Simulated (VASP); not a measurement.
Write the native input for VASP 6.6.1 that does the following.

```
Task                   : relaxation of cell and atoms
Functional             : PBEsol
Potentials or basis    : VASP PAW PBE potentials, release 64 (Ni)
Cutoff                 : 600 eV
k mesh                 : 15 × 15 × 10
Occupations            : fermi-dirac, width 0.1 eV
Spin                   : no spin polarisation
Dipole correction      : no
Further INCAR settings : ALGO = Normal; EDIFF = 1e-06; ISYM = 0; IBRION = 2; EDIFFG = -0.01; NSW = 80; ISIF = 3
```

The structure of Ni lies in POSCAR:

```
Ni
1.0
   -2.1910720922      2.1910720922      1.1963253623
    2.1910720922     -2.1910720922      1.1963253623
    2.1910720922      2.1910720922     -1.1963253623
Ni
2
Direct
    0.0000000000      0.0000000000      0.0000000000
    0.7500000000      0.2500000000      0.5000000000
```

One way to write it, as run:

INCAR

```
SYSTEM = Ni
PREC = Accurate ; ENCUT = 600
EDIFF = 1E-6 ; ISMEAR = -1
SIGMA = 0.1 ; LREAL = .FALSE.
LASPH = .TRUE. ; NELM = 100
ALGO = Normal ; ISIF = 3
LWAVE = .FALSE. ; LCHARG = .FALSE.
GGA = PS ; IBRION = 2
NSW = 80 ; EDIFFG = -0.01
ISYM = 0
```

KPOINTS

```
Automatic mesh
0
G
  15 15 10
  0 0 0
```

Potentials or basis: VASP PAW PBE potentials, release 64 (Ni).

Command:

```console
$ cat potpaw_PBE.64/Ni/POTCAR > POTCAR
$ mpirun -np 1 vasp_std > vasp.out
```

It gave:

| Quantity | Value |
| --- | --- |
| Relaxed volume | 11.31 Å³/atom |
| Relaxed cell | a = 3.309 Å, b = 3.309 Å, c = 3.309 Å, α = 97.37°, β = 97.37°, γ = 138.04° |
| Space group after relaxing (to 0.1 Å) | I4_1/amd (No. 141) |
| Energy gained by relaxing | 2.0 meV/atom |
| Ionic steps | 5 |
| Pressure after relaxing | 0.0 GPa |
| Band gap on the k mesh | zero (bands 10 and 11 overlap by 0.88 eV) |

Caveat: the PAW data sets were made with another functional, which shifts forces and pressure a little; the run has no spin polarisation.

Run time: 31 min on 1 thread of Oxide Virtual Turin-like Processor (shared host), peak memory 0.48 GiB.
